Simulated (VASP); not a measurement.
# WSe2 (P6_3/mmc) in VASP: relaxation of cell and atoms with r2SCAN+rVV10

Aim: the relaxation of cell and atoms of WSe2 with r2SCAN+rVV10.

Program: VASP 6.6.1. These are calculated values, not measurements. Logs are shortened: lines on timing, memory, paths and dates and some standing lists are left out, and cuts for length are marked.

**1. The cell of the first run**

Symmetry: P6_3/mmc, No. 194, hexagonal system. Conventional cell: a = 3.279 Å, b = 3.279 Å, c = 12.789 Å, α = 90.00°, β = 90.00°, γ = 120.00°. W (site symmetry -6m2) has 6 Se at 2.53 Å and 6 W at 3.28 Å within 3.3 Å. Within 3.4 Å of Se (site symmetry 3m) lie 3 W at 2.53 Å and 7 Se at 3.28 to 3.37 Å.

**2. Relaxation of cell and atoms, r2SCAN+rVV10**

File POSCAR:

```
WSe2
1.0
    3.2790274352      0.0000000000      0.0000000000
   -1.6395137176      2.8397210586      0.0000000000
    0.0000000000      0.0000000000     12.7886107767
W Se
2 4
Direct
    0.3333333333      0.6666666667      0.2500000000
    0.6666666667      0.3333333333      0.7500000000
    0.3333333333      0.6666666667      0.6182912129
    0.6666666667      0.3333333333      0.1182912129
    0.3333333333      0.6666666667      0.8817087871
    0.6666666667      0.3333333333      0.3817087871
```

File INCAR.step1:

```
SYSTEM = WSe2
PREC = Accurate
ENCUT = 550
ISMEAR = -1
SIGMA = 0.02
LREAL = .False.
LASPH = .True.
NELM = 120
GGA = PE
ALGO = Normal
EDIFF = 1E-5
LWAVE = .True.
LCHARG = .False.
GGA_COMPAT = .False.
IBRION = 2
ISIF = 3
EDIFFG = -0.005
NELMIN = 4
NSW = 100
KPAR = 8
```

File INCAR.step2:

```
SYSTEM = WSe2
PREC = Accurate
ENCUT = 550
EDIFF = 1E-7
ISMEAR = -1
SIGMA = 0.02
LREAL = .False.
LASPH = .True.
NELM = 120
ALGO = Normal
ISIF = 3
LWAVE = .False.
LCHARG = .False.
METAGGA = R2SCAN
LMIXTAU = .True.
LUSE_VDW = .True.
IVDW_NL = 2
BPARAM = 11.95
CPARAM = 0.0093
IBRION = 2
NSW = 80
EDIFFG = -0.005
ISTART = 1
GGA_COMPAT = .False.
NELMIN = 4
KPAR = 8
```

File KPOINTS:

```
Automatic mesh
0
Gamma
  12 12 2
  0 0 0
```

Potentials or basis: VASP PAW PBE potentials, release 64 (W_sv, Se).

Command:

```sh
$ cat potpaw_PBE.64/W_sv/POTCAR potpaw_PBE.64/Se/POTCAR > POTCAR
$ cp INCAR.step1 INCAR
$ mpirun -np 8 vasp_std > vasp.out
$ cp INCAR.step2 INCAR
$ mpirun -np 8 vasp_std > vasp.out
```

OUTCAR:

```text
SYSTEM = WSe2
   PREC = Accurate
   ENCUT = 550
   EDIFF = 1E-7
   ISMEAR = -1
   LREAL = .False.
   LASPH = .True.
   NELM = 120
   ISIF = 3
   METAGGA = R2SCAN
   IVDW_NL = 2
   BPARAM = 11.95
   IBRION = 2
   NSW = 80
   EDIFFG = -0.005
   ISTART = 1
   NELMIN = 4

 ion  position               nearest neighbor table
   1  0.333  0.667  0.250-   4 2.53   6 2.53   4 2.53   6 2.53   4 2.53   6 2.53
   2  0.667  0.333  0.750-   3 2.53   5 2.53   3 2.53   5 2.53   3 2.53   5 2.53
   3  0.333  0.667  0.618-   2 2.53   2 2.53   2 2.53
   4  0.667  0.333  0.118-   1 2.53   1 2.53   1 2.53
   5  0.333  0.667  0.882-   2 2.53   2 2.53   2 2.53
   6  0.667  0.333  0.382-   1 2.53   1 2.53   1 2.53

  LATTYP: Found a hexagonal cell.
 ALAT       =     3.2790274352
 C/A-ratio  =     3.9001231400

  Lattice vectors:

 A1 = (   3.2790274352,   0.0000000000,   0.0000000000)
 A2 = (  -1.6395137176,   2.8397210586,   0.0000000000)
 A3 = (   0.0000000000,   0.0000000000,  12.7886107767)

Analysis of symmetry for initial positions (statically):
=====================================================================
 Subroutine PRICEL returns:
 Original cell was already a primitive cell.

 Routine SETGRP: Setting up the symmetry group for a
 hexagonal supercell.

 Subroutine GETGRP returns: Found 24 space group operations
 (whereof 12 operations were pure point group operations)
 out of a pool of 24 trial point group operations.

The static configuration has the point symmetry D_3d.
 The point group associated with its full space group is D_6h.

Analysis of symmetry for dynamics (positions and initial velocities):
=====================================================================
 Subroutine PRICEL returns:
 Original cell was already a primitive cell.

 Routine SETGRP: Setting up the symmetry group for a
 hexagonal supercell.

 Subroutine GETGRP returns: Found 24 space group operations
 (whereof 12 operations were pure point group operations)
 out of a pool of 24 trial point group operations.

The dynamic configuration has the point symmetry D_3d.
 The point group associated with its full space group is D_6h.

 Subroutine INISYM returns: Found 24 space group operations
 (whereof 12 operations are pure point group operations),
 and found     1 'primitive' translations

----------------------------------------------------------------------------------------

                                     Primitive cell

  volume of cell :     119.0814

  direct lattice vectors                    reciprocal lattice vectors
     3.279027435  0.000000000  0.000000000     0.304968476  0.176073632  0.000000000
    -1.639513718  2.839721059  0.000000000     0.000000000  0.352147264  0.000000000
     0.000000000  0.000000000 12.788610777     0.000000000  0.000000000  0.078194576

  length of vectors
     3.279027435  3.279027435 12.788610777     0.352147264  0.352147264  0.078194576

  position of ions in fractional coordinates (direct lattice)
     0.333333333  0.666666667  0.250000000
     0.666666667  0.333333333  0.750000000
     0.333333333  0.666666667  0.618291213
     0.666666667  0.333333333  0.118291213
     0.333333333  0.666666667  0.881708787
     0.666666667  0.333333333  0.381708787

  ion indices of the primitive-cell ions
   primitive index   ion index
                 1           1
                 2           2
                 3           3
                 4           4
                 5           5
                 6           6

----------------------------------------------------------------------------------------

 KPOINTS: Automatic mesh

Automatic generation of k-mesh.
 Grid dimensions read from file:
 generate k-points for:   12   12    2

 Generating k-lattice:

  Cartesian coordinates                     Fractional coordinates (reciprocal lattice)
     0.025414040  0.014672803  0.000000000     0.083333333 -0.000000000  0.000000000
     0.000000000  0.029345605  0.000000000     0.000000000  0.083333333  0.000000000
     0.000000000  0.000000000  0.039097288     0.000000000  0.000000000  0.500000000

  Length of vectors
     0.029345605  0.029345605  0.039097288

  Shift w.r.t. Gamma in fractional coordinates (k-lattice)
     0.000000000  0.000000000  0.000000000

 Subroutine IBZKPT returns following result:
 ===========================================

 Found     38 irreducible k-points:

 Following reciprocal coordinates:
            Coordinates               Weight
  0.000000  0.000000  0.000000      1.000000
  0.083333  0.000000  0.000000      6.000000
  0.166667  0.000000  0.000000      6.000000
  0.250000  0.000000  0.000000      6.000000
  0.333333  0.000000  0.000000      6.000000
  0.416667  0.000000  0.000000      6.000000
[... 16 lines left out ...]
  0.250000  0.000000  0.500000      6.000000
  0.333333  0.000000  0.500000      6.000000
 [... further k-points ...]
   k-points           NKPTS =     38   k-points in BZ     NKDIM =     38   number of bands    NBANDS=     31
   number of dos      NEDOS =    301   number of ions     NIONS =      6
   total plane-waves  NPLWV =  76832
   dimension x,y,z NGX =    28 NGY =   28 NGZ =   98
   dimension x,y,z NGXF=    56 NGYF=   56 NGZF=  196
   ions per type =               2   4
   NGX,Y,Z   is equivalent  to a cutoff of  14.20, 14.20, 12.74 a.u.
   NGXF,Y,Z  is equivalent  to a cutoff of  28.39, 28.39, 25.48 a.u.
 SYSTEM =  WSe2
   PREC   = accura    normal or accurate (medium, high low for compatibility)
   ISTART =      1    job   : 0-new  1-cont  2-samecut
   ICHARG =      0    charge: 1-file 2-atom 10-const
   ISPIN  =      1    spin polarized calculation?
   LNONCOLLINEAR =      F non collinear calculations
   LSORBIT =      F    spin-orbit coupling
   LASPH  =      T    aspherical Exc in radial PAW
   ENCUT  =  550.0 eV  40.42 Ry    6.36 a.u.   6.27  6.27 24.45*2*pi/ulx,y,z
   NELM   =    120;   NELMIN=  4; NELMDL=  0     # of ELM steps
   EDIFF  = 0.1E-06   stopping-criterion for ELM
   LREAL  =      F    real-space projection
   EDIFFG = -.5E-02   stopping-criterion for IOM
   NSW    =     80    number of steps for IOM
   IBRION =      2    ionic relax: 0-MD 1-quasi-New 2-CG
   NFREE  =      1    steps in history (QN), initial steepest desc. (CG)
   ISIF   =      3    stress and relaxation
   ISYM   =      2    0-nonsym 1-usesym 2-fastsym
   POTIM  = 0.5000    time-step for ionic-motion
   TEBEG  =    0.0;   TEEND  =   0.0 temperature during run
   PSTRESS=    0.0 pullay stress
   NELECT =      52.0000    total number of electrons
   NUPDOWN=      -1.0000    fix difference up-down
   EMIN   =  10.00;   EMAX   =-10.00  energy-range for DOS
   EFERMI =   0.00;   METHOD = LEGACY
   ISMEAR =    -1;   SIGMA  =   0.02  broadening in eV -4-tet -1-fermi 0-gaus
   EFERMI_NEDOS =   21; number of points for ismear=-14 and -15
   IALGO  =     38    algorithm
   IMIX   =      4    mixing-type and parameters
     AMIX     =   0.40;   BMIX     =  1.00
     AMIX_MAG =   1.60;   BMIX_MAG =  1.00
  volume/ion in A,a.u.               =      19.85       133.93
  Fermi-wavevector in a.u.,A,eV,Ry     =   1.242018  2.347074 20.988468  1.542609
  Thomas-Fermi vector in A             =   2.376391
   LORBIT       =      0    0 simple, 1 ext, 2 COOP (PROOUT), +10 PAW based schemes
   METAGGA = R2SCAN    functional components
   LHFCALC =     F    Hartree Fock is set to
   AEXX    =    0.0000 exact exchange contribution
   IVDW_NL    =     2    kernel type
   BPARAM     =11.9500
   IVDW    =     0    specifies the selected vdW correction
   LEPSILON=     F    determine dielectric tensor
   LRPA    =     F    only Hartree local field effects (RPA)
 conjugate gradient relaxation of ions
 non-spin polarized calculation
  energy-cutoff  :      550.00
  volume of cell :      119.08
 maximum number of plane-waves:      3529
 NGX is ok and might be reduce to    28

--------------------------------------- Ionic step        1  -------------------------------------------

 number of electron      52.0000003 magnetization

 Free energy of the ion-electron system (eV)
  ---------------------------------------------------
  ext. energy  EPLUGINS =         0.00000000
  ---------------------------------------------------
  free energy    TOTEN  =      -162.51692325 eV

  energy without entropy =     -162.51692325  energy(sigma->0) =     -162.51692325

------------------------ aborting loop because EDIFF is reached ----------------------------------------

  FORCE on cell =-STRESS in cart. coord.  units (eV):
  Direction    XX          YY          ZZ          XY          YZ          ZX
  --------------------------------------------------------------------------------------
  -------------------------------------------------------------------------------------
  Total        1.3584091      1.3584091      0.1967195      0.0000000      0.0000000     -0.0000000
  in kB       18.2766690     18.2766690      2.6467554      0.0000000      0.0000000     -0.0000000
  external PRESSURE =      13.0666978 kB  Pullay stress =       0.0000000 kB
[... 101 lines left out ...]
  FREE ENERGIE OF THE ION-ELECTRON SYSTEM (eV)
  ---------------------------------------------------
  free  energy   TOTEN  =      -162.5347679430 eV

  energy  without entropy=     -162.5347679430  energy(sigma->0) =     -162.53476794

[... ionic steps 4 to 8 ...]

--------------------------------------- Ionic step        9  -------------------------------------------

 number of electron      51.9999997 magnetization

------------------------ aborting loop because EDIFF is reached ----------------------------------------

  FORCE on cell =-STRESS in cart. coord.  units (eV):
  Direction    XX          YY          ZZ          XY          YZ          ZX
  --------------------------------------------------------------------------------------
  -------------------------------------------------------------------------------------
  Total        0.0961601      0.0961601      0.0858720      0.0000000     -0.0000000      0.0000000
  in kB        1.2370831      1.2370831      1.1047287      0.0000000     -0.0000000      0.0000000
  external PRESSURE =       1.1929649 kB  Pullay stress =       0.0000000 kB
[... 65 lines left out ...]
  energy  without entropy=     -162.5595634978  energy(sigma->0) =     -162.55956350

--------------------------------------- Ionic step       11  -------------------------------------------

 number of electron      51.9999997 magnetization

 Free energy of the ion-electron system (eV)
  ---------------------------------------------------
  ext. energy  EPLUGINS =         0.00000000
  ---------------------------------------------------
  free energy    TOTEN  =      -162.56005802 eV

  energy without entropy =     -162.56005802  energy(sigma->0) =     -162.56005802

 E-fermi :   6.2007     XC(G=0): -11.2919

 val. band max:        5.7976392776   @ k =   0.0000   0.0000   0.0000
 cond. band min:       6.9384467375   @ k =   0.1667   0.1667   0.0000
 fundamental gap:      1.1408074599
 Fermi energy:         6.2006680894

 k-point     1 :       0.0000    0.0000    0.0000
  band No.  band energies     occupation
      1     -70.5101      2.00000
      2     -70.5101      2.00000
      3     -34.0959      2.00000
      4     -34.0959      2.00000
      5     -33.9818      2.00000
      6     -33.9818      2.00000
[... 805 lines left out ...]
     30       7.8835      0.00000
     31       9.1672      0.00000

 [... further k-points ...]

------------------------ aborting loop because EDIFF is reached ----------------------------------------

  FORCE on cell =-STRESS in cart. coord.  units (eV):
  Direction    XX          YY          ZZ          XY          YZ          ZX
  --------------------------------------------------------------------------------------
  -------------------------------------------------------------------------------------
  Total        0.0169769      0.0169769     -0.0124634      0.0000000     -0.0000000     -0.0000000
  in kB        0.2182661      0.2182661     -0.1602385      0.0000000     -0.0000000     -0.0000000
  external PRESSURE =       0.0920979 kB  Pullay stress =       0.0000000 kB
[... 21 lines left out ...]
  FREE ENERGIE OF THE ION-ELECTRON SYSTEM (eV)
  ---------------------------------------------------
  free  energy   TOTEN  =      -162.5600580191 eV

  energy  without entropy=     -162.5600580191  energy(sigma->0) =     -162.56005802

 reached required accuracy - stopping structural energy minimisation
```

It took 1.7 h on 8 MPI ranks of AMD EPYC 7R13 (Zen 3), shared host; peak memory 0.69 GiB.

Results:

```yaml
Free_energy: -162.5601 eV
Relaxed_volume: 20.77 Å³/atom
Relaxed_cell: a = 3.305 Å, b = 3.305 Å, c = 13.172 Å, α = 90.00°, β = 90.00°, γ = 120.00°
Space_group_after_relaxing_to_0.1_Å: P6_3/mmc (No. 194)
Energy_gained_by_relaxing: 7.2 meV/atom
Ionic_steps: 11
Pressure_after_relaxing: 0.0 GPa
Band_gap_on_the_k_mesh: 1.14 eV (least direct gap 1.60 eV)
```

Forces in eV/Å, atoms in the order of the input:
```
W    0.000  0.000  0.000
W    0.000  0.000  0.000
Se   0.000  0.000  0.003
Se   0.000  0.000  0.003
Se   0.000  0.000 -0.003
Se   0.000  0.000 -0.003
```

Step by step:
| step | energy change (eV) | largest force (eV/Å) | pressure (GPa) | volume (Å³) |
| --- | --- | --- | --- | --- |
| 1 | 0.0000 | 0.2438 | 1.31 | 119.08 |
| 2 | -0.0175 | 0.2888 | -0.96 | 121.89 |
| 3 | -0.0178 | 0.2833 | -0.68 | 121.52 |
| 4 | -0.0217 | 0.1268 | 1.05 | 121.52 |
| 5 | -0.0245 | 0.0351 | 0.36 | 121.52 |
| 6 | -0.0328 | 0.0223 | 0.27 | 122.25 |
| 7 | -0.0427 | 0.0067 | 0.14 | 124.08 |
| 8 | -0.0431 | 0.0111 | 0.12 | 124.47 |
| 9 | -0.0431 | 0.0118 | 0.12 | 124.54 |
| 10 | -0.0426 | 0.0571 | -0.41 | 124.92 |
| 11 | -0.0431 | 0.0025 | 0.01 | 124.62 |

Final structure:
```yaml
crystal:
  lattice:
    - [3.30518, 0.00000, 0.00000]
    - [-1.65259, 2.86237, 0.00000]
    - [0.00000, 0.00000, 13.17230]
  atoms:
    - { symbol: W, position: [0.33333, 0.66667, 0.25000] }
    - { symbol: W, position: [0.66667, 0.33333, 0.75000] }
    - { symbol: Se, position: [0.33333, 0.66667, 0.62338] }
    - { symbol: Se, position: [0.66667, 0.33333, 0.12338] }
    - { symbol: Se, position: [0.33333, 0.66667, 0.87662] }
    - { symbol: Se, position: [0.66667, 0.33333, 0.37662] }
```

Levels at points of the mesh, in eV from the valence-band top:
```csv
k point,band 24,band 25,band 26,band 27,band 28,band 29
"(0.00, 0.00, 0.00)",-1.29,-1.05,0.00,2.75,2.75,2.79
"(0.50, 0.00, 0.00)",-1.47,-1.33,-1.30,2.20,2.23,2.44
"(0.00, 0.00, 0.50)",-1.67,-0.25,-0.25,2.76,2.76,2.76
"(0.50, 0.00, 0.50)",-1.40,-1.39,-1.39,2.21,2.21,2.60
```

Caveat: the PAW data sets were made with another functional, which shifts forces and pressure a little; spin-orbit coupling is left out, which moves the levels of the heavy elements.
